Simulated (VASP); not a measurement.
The system is As.

```
As
1.0
     2.95798    0.00000    0.00000
    -1.47899    2.56169    0.00000
     0.00000    0.00000    4.83038
As
2
Direct
  0.33333 0.66667 0.25000
  0.66667 0.33333 0.75000
```

This isn't the form of As at room conditions, which is rhombohedral.

* Program: VASP 6.6.1
* Task: relaxation of cell and atoms
* Functional: revPBE
* Potentials or basis: VASP PAW PBE potentials, release 64 (As)
* Cutoff: 500 eV
* k mesh: 12 × 12 × 7
* Occupations: fermi-dirac, width 0.1 eV
* Spin: no spin polarisation

At the start: pressure 6.0 GPa; volume 18.30 Å³/atom.

**Question.** Where does the relaxation end?

**Answer.** Over 31 steps the energy falls by 27.2 meV/atom and the volume is 19.54 Å³/atom (+6.8 %); space group P6_3/mmc (No. 194, to 0.1 Å) before and after.

Step by step:
```tsv
step	energy change (eV)	largest force (eV/Å)	pressure (GPa)	volume (Å³)
1	0.0000	0.0000	5.98	36.60
2	-0.0359	0.0000	-2.23	40.34
3	-0.0446	0.0000	0.00	39.12
4	-0.0446	0.0000	-0.10	39.17
5	-0.0447	0.0000	0.02	39.11
6	-0.0448	0.0000	0.15	39.03
7	-0.0447	0.0000	0.43	38.89
8	-0.0448	0.0000	0.25	38.98
9	-0.0448	0.0000	0.27	38.97
10	-0.0449	0.0000	0.31	38.95
11	-0.0450	0.0000	0.38	38.90
12	-0.0454	0.0000	0.55	38.81
13	-0.0464	0.0000	0.90	38.62
14	-0.0478	0.0000	1.70	38.24
15	-0.0479	0.0000	1.71	38.24
16	-0.0479	0.0000	1.74	38.22
17	-0.0480	0.0000	1.81	38.20
18	-0.0480	0.0000	1.95	38.14
19	-0.0480	0.0000	1.88	38.16
20	-0.0482	0.0000	1.86	38.17
21	-0.0485	0.0000	1.82	38.19
22	-0.0490	0.0000	1.73	38.23
23	-0.0501	0.0000	1.55	38.31
24	-0.0519	0.0000	1.20	38.48
25	-0.0540	0.0000	0.53	38.80
26	-0.0528	0.0000	-0.67	39.45
27	-0.0543	0.0000	0.10	39.02
28	-0.0543	0.0000	0.14	39.00
29	-0.0543	0.0000	0.12	39.01
30	-0.0544	0.0000	0.06	39.03
31	-0.0544	0.0000	-0.04	39.08
```

Final structure:
```xyz
2
Lattice="3.0926 0.0000 0.0000 -1.5463 2.6783 0.0000 0.0000 0.0000 4.7183" Properties=species:S:1:pos:R:3 pbc="T T T"
As    0.0000    1.7855    1.1796
As    1.5463    0.8928    3.5387
```

Caveat: the PAW data sets were made with another functional, which shifts forces and pressure a little.

Run time: the revPBE cell relaxation behind this (2 atoms in its input) took 6.5 min (wall time) on one MPI rank of AMD EPYC (Zen 3). Command: `mpirun -np 1 vasp_std > vasp.out`. The host was shared with other jobs, which can slow a run.
